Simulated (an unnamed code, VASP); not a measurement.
AlGaN2 in VASP and in the unnamed code

File INCAR:

```
PREC = Accurate
ENCUT = 1330
EDIFF = 1E-6
ISMEAR = 0
SIGMA = 0.05
LREAL = False
LASPH = True
NELM = 120
ALGO = Normal
ISIF = 2
LWAVE = False
LCHARG = False
GGA = CA
NBANDS = 21
GGA_COMPAT = False
```

The input KPOINTS:

```
Automatic mesh
0
Gamma
  8 8 6
```

File POSCAR:

```
AlGaN2
1.0
    3.0374043075      0.0000000000      0.0000000000
    0.0000000000      3.0374043075      0.0000000000
    0.0000000000      0.0000000000      4.3843301683
Al Ga N
1 1 2
Direct
    0.5000000000      0.5000000000      0.5000000000
    0.0000000000      0.0000000000      0.0000000000
    0.5000000000      0.0000000000      0.7400513246
    0.0000000000      0.5000000000      0.2599486754
```

Input for the unnamed code:

```yaml
crystal:
  lattice:
    - [3.0374043075, 0.0, 0.0]
    - [0.0, 3.0374043075, 0.0]
    - [0.0, 0.0, 4.3843301683]
  atoms:
    - { symbol: Al, position: [0.5, 0.5, 0.5] }
    - { symbol: Ga, position: [0.0, 0.0, 0.0] }
    - { symbol: "N", position: [0.5, 0.0, 0.7400513246] }
    - { symbol: "N", position: [0.0, 0.5, 0.2599486754] }
basis:
  ecutwfc: 420
kpoints:
  mp_grid: { grid: [8, 8, 6] }
hamiltonian:
  xc: lda
scf:
  occupations: { method: gaussian, width: 0.05 }
output:
  forces: true
  stress: true
  eigenvalues: true
```

Change from the starting cell: strain -0.025 along x and y, +0.000 along z, atoms carried along.

Alike in both runs: task single point; functional LDA; k mesh 8 × 8 × 6; occupations gaussian, width 0.05 eV; no spin polarisation.

```csv
,VASP,unnamed code
version,VASP 6.6.1,unnamed code
potentials or method,"VASP PAW LDA potentials, release 64 (Al, Ga_d, N_h)","scalar-relativistic, plane waves, PAW"
plane-wave cutoff (eV),1330,420
valence electrons in the cell,26,26
```

```csv
,VASP,unnamed code,unnamed code less VASP
gap on the k mesh at the Fermi level (eV),3.17,3.19,+0.017
least direct gap on the mesh (eV),3.41,3.40,-0.013
pressure (GPa),12.6,11.6,-0.98
"traceless stress, the component that is largest in VASP (GPa)",-2.34,-2.37,-0.029
rms of the force components (eV/Å),0.002,0.010,+0.0088
```

LDA's correlation is that of Perdew and Zunger in VASP and of Perdew and Wang (1992) in the unnamed code. Atom by atom the forces differ by 0.012 eV/Å (rms over components).

How long it took:

- unnamed code: 1.3 s of wall time on 2 threads of an Intel Xeon Platinum 8375C (Ice Lake), started by `dft run input.yaml --threads 2 --pin off --max-ram 5120MiB --backend cpu --events-out ev --progress --plain --runs-dir out`.

Each time is that of a single run on a host shared with other jobs, which can slow it. A time includes anything else that the run computed. The unnamed code was a development build.
